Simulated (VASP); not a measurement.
A run of VASP 6.6.1 is set up as follows.

File INCAR:

```
SYSTEM = CsI
  PREC = Accurate
  ENCUT = 520
  EDIFF = 1E-6
  ISMEAR = 0
  SIGMA = 0.05
  LREAL = .FALSE.
  LASPH = .TRUE.
  NELM = 100
  ALGO = Normal
  ISIF = 2
  LWAVE = .FALSE.
  LCHARG = .TRUE.
  GGA = CA
  LELF = .TRUE.
  LVHAR = .TRUE.
  NBANDS = 24
```

The input KPOINTS:

```
regular mesh
0
G
  4 4 4
  0 0 0
```

The input POSCAR:

```
CsI
1.0
    5.6911824867      0.0000000000      0.0000000000
    0.0000000000      8.0680449402      0.0000000000
    0.0000000000      0.0000000000      5.4913686400
Cs I
2 2
Direct
    0.0000000000      0.0000000000      0.2418158700
    0.5000000000      0.5000000000      0.7581841300
    0.0000000000      0.5000000000      0.2623462500
    0.5000000000      0.0000000000      0.7376537500
```

Potentials or basis: VASP PAW LDA potentials, release 64 (Cs_sv, I).

Run with:

```bash
$ cat potpaw_LDA.64/Cs_sv/POTCAR potpaw_LDA.64/I/POTCAR > POTCAR
$ mpirun -np 1 vasp_std > vasp.out
```

(1) What does it give for the pressure?

(2) What does it give for the largest force?

Answers

(1) -1.5 GPa.

(2) 0.023 eV/Å.

Caveat: the cell differs from its parent crystal (strain +0.0300 x Voigt [1, 1, 0, 0, 0, 0]).

Run time: the LDA single point behind this (4 atoms in its input) took 60 s of wall time on one MPI rank of Intel Xeon 6975P-C (Granite Rapids). The host was shared with other jobs, which can slow a run.
